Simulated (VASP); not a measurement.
A run of VASP 6.6.1 is set up as follows.

INCAR

```
SYSTEM = Pr2B
PREC = Accurate ; ENCUT = 500
EDIFF = 1E-7 ; ISMEAR = 0
SIGMA = 0.2 ; LREAL = .False.
LASPH = .True. ; NELM = 200
ALGO = Normal ; ISIF = 3
LWAVE = .False. ; LCHARG = .False.
GGA = PE ; IBRION = 2
NSW = 36 ; EDIFFG = -0.08
GGA_COMPAT = .False. ; NELMIN = 4
LMAXMIX = 6
```

KPOINTS

```
regular mesh
0
Gamma
  5 5 4
  0 0 0
```

Contents of POSCAR:

```
Pr2B
1.0
    2.7084904000     -3.0479370300      0.0000000000
    2.7084904000      3.0479370300      0.0000000000
    0.0000000000      0.0000000000      4.5275838700
Pr B
2 1
Direct
    0.0000000000      0.5000000000      0.5000000000
    0.5000000000      0.0000000000      0.5000000000
    0.5000000000      0.5000000000      0.0000000000
```

Potentials or basis: VASP PAW PBE potentials, release 64 (Pr_3, B), 4f in core.

Launch:

```console
$ cat potpaw_PBE.64/Pr_3/POTCAR potpaw_PBE.64/B/POTCAR > POTCAR
$ mpirun -np 1 vasp_std > vasp.out
```

(1) Predict the relaxed cell.

(2) Estimate the band gap on the k mesh.

(3) Predict the space group after relaxing (to 0.1 Å).

(4) Predict the relaxed volume.

## Answers

(1) a = 4.738 Å, b = 4.738 Å, c = 3.368 Å, α = 90.00°, β = 90.00°, γ = 89.64°.

(2) zero (an odd number of electrons rules out a gap without spin polarisation).

(3) P4/mmm (No. 123).

(4) 25.21 Å³/atom.

Caveat: a cell axis changed by over 15 % at a fixed basis, so the end point is rough; spin-orbit coupling is left out, which moves the levels of the heavy elements; the 4f electrons are frozen in the core, so they carry no moment and show no levels.

Cost: the PBE cell relaxation behind this (3 atoms in its input) took 2.4 min of wall time on one MPI rank of Intel Xeon Platinum 8488C (Sapphire Rapids). The host was shared with other jobs, which can slow a run.
